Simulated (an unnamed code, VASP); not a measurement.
**One calculation of Ga, two programs**

File INCAR:

```
SYSTEM = Ga
PREC     = Accurate       ! precision mode
ENCUT    = 520            ! plane-wave cutoff, eV
EDIFF    = 1E-6           ! SCF threshold, eV
ISMEAR   = -1             ! smearing method
SIGMA    = 0.05           ! smearing width, eV
LREAL    = .FALSE.        ! projectors in reciprocal space
LASPH    = .TRUE.         ! aspherical terms in the spheres
NELM     = 60             ! most SCF steps
ALGO     = Normal         ! electronic algorithm
ISIF     = 2              ! what is computed and relaxed
LWAVE    = .FALSE.        ! write WAVECAR
LCHARG   = .FALSE.        ! write CHGCAR
GGA      = PS             ! functional
NBANDS   = 34             ! bands
```

The input KPOINTS:

```
regular mesh
0
G
  9 9 8
  0 0 0
```

The input POSCAR:

```
Ga
1.0
    2.2478069671     -3.8096159580      0.0000000000
    2.2478069671      3.8096159580      0.0000000000
    0.0000000000      0.0000000000      4.5015938671
Ga
4
Direct
    0.1525000000      0.8475000000      0.0785000000
    0.6525000000      0.3475000000      0.4215000000
    0.8475000000      0.1525000000      0.9215000000
    0.3475000000      0.6525000000      0.5785000000
```

Input for the unnamed code:

```yaml
crystal:
  lattice:
    - [2.2478069671, -3.809615958, 0.0]
    - [2.2478069671, 3.809615958, 0.0]
    - [0.0, 0.0, 4.5015938671]
  atoms:
    - { symbol: Ga, position: [0.1525, 0.8475, 0.0785] }
    - { symbol: Ga, position: [0.6525, 0.3475, 0.4215] }
    - { symbol: Ga, position: [0.8475, 0.1525, 0.9215] }
    - { symbol: Ga, position: [0.3475, 0.6525, 0.5785] }
kpoints:
  mp_grid: { grid: [9, 9, 8] }
  band_path:
    path:
      - [0.0, 0.0, 0.0]
      - [-0.5, 0.5, 0.0]
      - [-0.337035342, 0.662964658, 0.0]
      - [0.337035342, 0.337035342, 0.0]
      - [0.0, 0.0, 0.0]
      - [0.0, 0.0, 0.5]
      - [0.337035342, 0.337035342, 0.5]
      - [-0.337035342, 0.662964658, 0.5]
      - [-0.5, 0.5, 0.5]
    npoints: 5
scf:
  occupations: { method: fermi_dirac, width: 0.05 }
hamiltonian:
  xc: pbesol
  pseudopotentials: { kind: all_electron, lapw: { basis_error: 0.001 } }
output:
  forces: true
  stress: true
  eigenvalues: true
```

Change from the starting cell: volume scaled by 0.99.

Alike in both runs: task single point; functional PBEsol; k mesh 9 × 9 × 8; occupations fermi-dirac, width 0.05 eV; no spin polarisation.

```csv
,VASP,unnamed code
version,VASP 6.6.1,unnamed code
potentials or method,"VASP PAW PBE potentials, release 64 (Ga_d), cutoff 520 eV","all-electron LAPW, scalar-relativistic"
```

VASP gave:

| Item | Value |
| --- | --- |
| pressure (GPa) | -0.6 |
| traceless stress, the component that is largest in VASP (GPa) | 1.56 |
| rms of the force components (eV/Å) | 0.255 |

Question: What did the unnamed code give for the same quantities?

Answer: Pressure (GPa): -0.6; traceless stress, the component that is largest in VASP (GPa): 1.56; rms of the force components (eV/Å): 0.257.

VASP's potentials were made for PBE, not for PBEsol. Atom by atom the forces differ by 0.002 eV/Å (rms over components). The unnamed code ran all-electron here, and VASP with PAW potentials.

Cost of the runs:

|  | unnamed code | VASP |
| --- | --- | --- |
| wall time | 108 s | not given |
| run on | 1 thread | 1 core |
| processor | Intel Xeon Platinum 8375C (Ice Lake) | Intel Xeon 6975P-C (Granite Rapids) |
| launch command | `dft run input.yaml --threads 1 --pin off --max-ram 6144MiB --backend cpu --events-out ev --progress --plain --runs-dir out` | `mpirun -np 1 vasp_std > vasp.out` |

Each time is that of a single run on a host shared with other jobs, which can slow it. A time includes anything else that the run computed. The unnamed code was a development build. These times show the scale of the cost.
